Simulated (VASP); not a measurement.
# HfSi2B2: relaxation of cell and atoms with PBE

Crystal: HfSi2B2.

```xyz
5
Lattice="-1.8012 1.8012 4.6229 1.8012 -1.8012 4.6229 1.8012 1.8012 -4.6229" Properties=species:S:1:pos:R:3 pbc="T T T"
Hf    0.0000    0.0000    0.0000
Si    0.0000    0.0000    5.8329
Si    0.0000    0.0000    3.4128
B     0.0000    1.8012    2.3114
B     1.8012    0.0000    2.3114
```

The cell was generated, and may not be a known phase.

| Item | Value |
| --- | --- |
| Program | VASP 6.6.1 |
| Task | relaxation of cell and atoms |
| Functional | PBE |
| Potentials or basis | VASP PAW PBE potentials, release 64 (Hf_pv, Si, B) |
| Cutoff | 600 eV |
| k mesh | 14 × 14 × 14 |
| Occupations | gaussian, width 0.1 eV |
| Spin | no spin polarisation |
| Dipole correction | no |
| Further INCAR settings | ALGO = Normal; EDIFF = 1e-07; IBRION = 2; EDIFFG = -0.01; NSW = 100; ISIF = 3 |

```json
{"Relaxed volume": "12.21 Å³/atom", "Relaxed cell": "a = 4.779 Å, b = 4.779 Å, c = 4.779 Å, α = 130.86°, β = 130.86°, γ = 72.04°", "Space group after relaxing (to 0.1 Å)": "I4/mmm (No. 139)", "Energy gained by relaxing": "194.1 meV/atom", "Ionic steps": "13", "Pressure after relaxing": "0.0 GPa", "Largest force after relaxing": "0.009 eV/Å", "Band gap on the k mesh": "zero (bands 12 and 13 overlap by 2.81 eV)"}
```

Forces on the atoms (eV/Å):
```
Hf   0.000  0.000  0.000
Si   0.000  0.000  0.009
Si   0.000  0.000 -0.009
B    0.000  0.000  0.000
B    0.000  0.000  0.000
```

Stress tensor (GPa, compression positive):
```
 0.07  0.00  0.00
 0.00  0.07  0.00
 0.00  0.00 -0.04
```

Step by step:
```
step  energy change (eV)  largest force (eV/Å)  pressure (GPa)  volume (Å³)
   1              0.0000                0.2414            2.71        59.99
   2             -0.2473                0.8297           -2.77        61.69
   3             -0.3009                1.7174           -5.20        62.69
   4             -0.4569                1.8677           -4.35        62.18
   5             -0.7806                2.3511            2.02        60.22
   6             -0.9412                0.3917            2.26        60.39
   7             -0.9419                0.2587            2.36        60.41
   8             -0.9665                0.1928           -0.08        61.13
   9             -0.9680                0.1716           -0.86        61.38
  10             -0.9702                0.0557           -0.17        61.12
  11             -0.9703                0.0193            0.05        61.04
  12             -0.9703                0.0163            0.06        61.03
  13             -0.9703                0.0086            0.03        61.05
```

Final structure:
```xyz
5
Lattice="-1.9872 1.9872 3.8650 1.9872 -1.9872 3.8650 1.9872 1.9872 -3.8650" Properties=species:S:1:pos:R:3 pbc="T T T"
Hf    0.0000    0.0000    0.0000
Si    0.0000    0.0000    5.0408
Si    0.0000    0.0000    2.6893
B     0.0000    1.9872    1.9325
B     1.9872    0.0000    1.9325
```

Levels at points of the mesh, in eV from the Fermi level:
```csv
k point,band 9,band 10,band 11,band 12,band 13,band 14,band 15,band 16
"(0.00, 0.00, 0.00)",-4.56,-3.48,-1.54,-1.54,-1.32,0.27,1.00,2.49
"(0.50, 0.00, 0.00)",-3.78,-3.27,-2.37,-0.88,-0.56,0.50,1.56,3.58
"(0.50, 0.50, 0.00)",-4.72,-3.39,1.14,1.28,2.16,2.35,3.00,3.74
"(0.50, 0.50, 0.50)",-4.22,-0.43,-0.43,0.61,0.61,0.78,0.82,0.91
```

Wall time 29 min on 1 thread of Intel(R) Xeon(R) 6975P-C (Granite Rapids) (shared host), peak memory 0.52 GiB.

Caveat: spin-orbit coupling is left out, which moves the levels of the heavy elements.
